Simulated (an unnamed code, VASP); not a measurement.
## One calculation of Y, two programs

```
Y
1.0
     3.79778    0.00000    0.00000
    -1.89889    3.28897    0.00000
     0.00000    0.00000    5.01220
Y
2
Cartesian
  0.0000 2.1926 1.2530
  1.8989 1.0963 3.7591
```

Alike in both runs: task single point; functional PBEsol; k mesh 24 × 24 × 12; occupations gaussian, width 0.15 eV; no spin polarisation.

```csv
,VASP,unnamed code
version,VASP 6.6.1,unnamed code
potentials or method,"VASP PAW PBE potentials, release 64 (Y_sv)","scalar-relativistic, plane waves, PAW"
plane-wave cutoff (eV),520,420
valence electrons in the cell,22,22
```

VASP gave:

- gap on the k mesh at the Fermi level (eV): none
- pressure (GPa): 0.1
- traceless stress, the component that is largest in VASP (GPa): 6.16

Which values does the unnamed code return?

gap on the k mesh at the Fermi level (eV): none; pressure (GPa): 0.2; traceless stress, the component that is largest in VASP (GPa): 6.16.

VASP's potentials were made for PBE, not for PBEsol. A gap of «none» marks a metal or a gap that the smearing closes. With one functional, cell and mesh, what is left measures potentials, basis and numerics.

Run times:

|  | VASP | unnamed code |
| --- | --- | --- |
| wall time | not given | 13 s |
| run on | 1 core | 1 thread |
| processor | Intel Xeon 6975P-C (Granite Rapids) | Arm Neoverse V2 |
| launch command | `mpirun -np 1 vasp_std > vasp.out` | `dft run input.yaml --threads 1 --pin off --max-ram 2560MiB --backend cpu --events-out ev --progress --plain --runs-dir out` |

Each run was timed once on a host shared with other jobs, which can slow it. A run may also have computed things that aren't shown. The unnamed code was a development build. These times show the scale of the cost.
